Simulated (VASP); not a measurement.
# In (P6/mmm) in VASP: further runs, part 3 of 3

VASP 6.6.1. The steps go on from the part before.

### 5 Single point, r2SCAN (29.97 Å³/atom)

This run uses another cell than the first one, of 29.97 Å³/atom.

The input, POSCAR:

```
In
1.0
    5.5162067205      0.0000000000      0.0000000000
   -2.7581033603      4.7771751525      0.0000000000
    0.0000000000      0.0000000000      3.4122350134
In
3
Direct
    1.0000000000      1.0000000000      0.0000000000
    0.3333333333      0.6666666667      0.5000000000
    0.6666666667      0.3333333333      0.5000000000
```

The input, INCAR.step1:

```
PREC = Accurate
ENCUT = 520
ISMEAR = -1
SIGMA = 0.1
LREAL = False
LASPH = True
NELM = 100
NBANDS = 26
GGA = PE
ALGO = Normal
EDIFF = 1E-4
LWAVE = True
LCHARG = False
```

The input, INCAR.step2:

```
PREC = Accurate
ENCUT = 520
EDIFF = 1E-7
ISMEAR = -1
SIGMA = 0.1
LREAL = False
LASPH = True
NELM = 100
ALGO = Normal
ISIF = 2
LWAVE = False
LCHARG = False
METAGGA = R2SCAN
LMIXTAU = True
NBANDS = 26
ISTART = 1
```

The input, KPOINTS:

```
regular mesh
0
Gamma
  8 8 11
```

Potentials or basis: VASP PAW PBE potentials, release 64 (In_d).

Started as:

```
$ cat potpaw_PBE.64/In_d/POTCAR > POTCAR
$ cp INCAR.step1 INCAR
$ mpirun -np 1 vasp_std > vasp.out
$ cp INCAR.step2 INCAR
$ mpirun -np 1 vasp_std > vasp.out
```

OUTCAR:

```text
PREC = Accurate
   ENCUT = 520
   EDIFF = 1E-7
   ISMEAR = -1
   LREAL = False
   LASPH = True
   NELM = 100
   ISIF = 2
   METAGGA = R2SCAN
   ISTART = 1

 ion  position               nearest neighbor table
   1  0.000  0.000  0.000-   2 3.61   3 3.61   2 3.61   3 3.61   3 3.61   3 3.61   2 3.61   2 3.61
                             3 3.61   3 3.61   2 3.61   2 3.61
   2  0.333  0.667  0.500-   3 3.18   3 3.18   3 3.18   1 3.61   1 3.61   1 3.61   1 3.61   1 3.61
                             1 3.61
   3  0.667  0.333  0.500-   2 3.18   2 3.18   2 3.18   1 3.61   1 3.61   1 3.61   1 3.61   1 3.61
                             1 3.61

[... 895 lines left out ...]
  --------------------------------------------------------------------------------------
  -------------------------------------------------------------------------------------
  Total       -1.8391163     -1.8391163     -1.8194251      0.0000000     -0.0000000     -0.0000000
  in kB      -32.7694491    -32.7694491    -32.4185899      0.0000000     -0.0000000     -0.0000000
  external PRESSURE =     -32.6524960 kB  Pullay stress =       0.0000000 kB

 VOLUME and BASIS-vectors are now :
 -----------------------------------------------------------------------------
  energy-cutoff  :      520.00
  volume of cell :       89.92
      direct lattice vectors                 reciprocal lattice vectors
     5.516206720  0.000000000  0.000000000     0.181283997  0.104664364  0.000000000
    -2.758103360  4.777175152  0.000000000     0.000000000  0.209328728  0.000000000
     0.000000000  0.000000000  3.412235013     0.000000000  0.000000000  0.293063050

 POSITION                                       TOTAL-FORCE (eV/Angst)
 -----------------------------------------------------------------------------------
      0.00000      0.00000      0.00000         0.000000      0.000000      0.000000
     -0.00000      3.18478      1.70612         0.000000      0.000000      0.000000
      2.75810      1.59239      1.70612        -0.000000      0.000000      0.000000
 -----------------------------------------------------------------------------------
    total drift:                                0.000000      0.000000     -0.000000

  FREE ENERGIE OF THE ION-ELECTRON SYSTEM (eV)
  ---------------------------------------------------
  free  energy   TOTEN  =       -67.5334455226 eV

  energy  without entropy=      -67.4691414879  energy(sigma->0) =      -67.50129351
```

OUTCAR.step1:

```text
PREC = Accurate
   ENCUT = 520
   ISMEAR = -1
   LREAL = False
   LASPH = True
   NELM = 100
[... 923 lines left out ...]
      0.00000      0.00000      0.00000         0.000000      0.000000      0.000000
     -0.00000      3.18478      1.70612         0.000000     -0.000000      0.000000
      2.75810      1.59239      1.70612        -0.000000      0.000000      0.000000
 -----------------------------------------------------------------------------------
    total drift:                                0.000000      0.000000     -0.000000

  FREE ENERGIE OF THE ION-ELECTRON SYSTEM (eV)
  ---------------------------------------------------
  free  energy   TOTEN  =        -7.5851529561 eV

  energy  without entropy=       -7.5191599490  energy(sigma->0) =       -7.55215645
```

It took 16 min on 1 thread of Oxide Virtual Turin-like, shared host; peak memory 0.25 GiB.

What came out:

```yaml
Free_energy: -67.5334 eV
Pressure: -3.3 GPa
Band_gap_on_the_k_mesh: zero (an odd number of electrons rules out a gap without spin polarisation)
```

Levels at points of the mesh, in eV from the Fermi level:
```csv
k point,band 17,band 18,band 19,band 20,band 21,band 22
"(0.00, 0.00, 0.00)",-3.03,-2.76,-0.90,-0.90,-0.73,-0.73
"(0.50, 0.00, 0.00)",-7.29,-4.05,-2.89,3.26,3.43,4.59
```

Caveat: the cell stands under tension; the PAW data sets were made with another functional, which shifts forces and pressure a little; spin-orbit coupling is left out, which moves the levels of the heavy elements.

### 6 Single point, r2SCAN

This run uses another cell than the first one, of 26.76 Å³/atom.

The input, POSCAR:

```
In
1.0
    5.3117120716      0.0000000000      0.0000000000
   -2.6558560358      4.6000775916      0.0000000000
    0.0000000000      0.0000000000      3.2857379772
In
3
Direct
    1.0000000000      1.0000000000      0.0000000000
    0.3333333333      0.6666666667      0.5000000000
    0.6666666667      0.3333333333      0.5000000000
```

The input, INCAR.step1:

```
SYSTEM = In
  ALGO = Normal
  EDIFF = 1E-4
  ENCUT = 520
  GGA = PE
  ISMEAR = -1
  LASPH = .TRUE.
  LCHARG = .FALSE.
  LREAL = .FALSE.
  LWAVE = .TRUE.
  NBANDS = 26
  NELM = 100
  PREC = Accurate
  SIGMA = 0.1
```

The input, INCAR.step2:

```
SYSTEM = In
  ALGO = Normal
  EDIFF = 1E-6
  ENCUT = 520
  ISIF = 2
  ISMEAR = -1
  ISTART = 1
  LASPH = .TRUE.
  LCHARG = .FALSE.
  LMIXTAU = .TRUE.
  LREAL = .FALSE.
  LWAVE = .FALSE.
  METAGGA = R2SCAN
  NBANDS = 26
  NELM = 100
  PREC = Accurate
  SIGMA = 0.1
```

The input, KPOINTS:

```
k-points
0
G
  9 9 13
  0 0 0
```

Potentials or basis: VASP PAW PBE potentials, release 64 (In_d).

Started as:

```
$ cat potpaw_PBE.64/In_d/POTCAR > POTCAR
$ cp INCAR.step1 INCAR
$ mpirun -np 1 vasp_std > vasp.out
$ cp INCAR.step2 INCAR
$ mpirun -np 1 vasp_std > vasp.out
```

Wall time 14 min (1 thread of Oxide Virtual Turin-like, shared host); peak memory 0.25 GiB.

Results (log left out):

- Free energy: -67.6458 eV
- Pressure: 0.2 GPa
- Band gap on the k mesh: zero (an odd number of electrons rules out a gap without spin polarisation)

Stress tensor (GPa, compression positive):
```
 0.66  0.00  0.00
 0.00  0.66  0.00
 0.00  0.00 -0.84
```

Levels at points of the mesh, in eV from the Fermi level:
| k point | band 17 | band 18 | band 19 | band 20 | band 21 | band 22 |
| --- | --- | --- | --- | --- | --- | --- |
| (0.00, 0.00, 0.00) | -2.78 | -2.52 | -1.07 | -1.07 | -0.93 | -0.93 |

Caveat: the PAW data sets were made with another functional, which shifts forces and pressure a little; spin-orbit coupling is left out, which moves the levels of the heavy elements.

### 7 Overview

| task | cell | k mesh | cutoff (eV) | gap on the mesh (eV) | pressure (GPa) |
| --- | --- | --- | --- | --- | --- |
| relaxation of cell and atoms | relaxed from a = 5.286, b = 5.286, c = 3.241 Å, angles 90.0, 90.0, 120.0°, 3 atoms | 7 × 7 × 10 | 600 | none | 0.0 |
| single point | a = 5.382, b = 5.382, c = 3.329 Å, angles 90.0, 90.0, 120.0°, 3 atoms | 8 × 8 × 11 | 520 | none | -1.3 |
| single point | a = 5.450, b = 5.450, c = 3.371 Å, angles 90.0, 90.0, 120.0°, 3 atoms | 8 × 8 × 11 | 520 | none | -2.4 |
| single point | a = 5.516, b = 5.516, c = 3.412 Å, angles 90.0, 90.0, 120.0°, 3 atoms | 8 × 8 × 11 | 520 | none | -3.3 |
| single point | a = 5.312, b = 5.312, c = 3.286 Å, angles 90.0, 90.0, 120.0°, 3 atoms | 9 × 9 × 13 | 520 | none | 0.2 |

Alike in all rows: level r2SCAN; potentials or basis VASP PAW PBE potentials, release 64 (In_d); no spin polarisation; smearing fermi-dirac 0.1 eV.

Caveats: the PAW data sets were made with another functional, which shifts forces and pressure a little; spin-orbit coupling is left out, which moves the levels of the heavy elements; the cell stands under tension (at least some runs).

Total energies depend on the potentials used, so only differences within one code and one set of settings carry meaning.
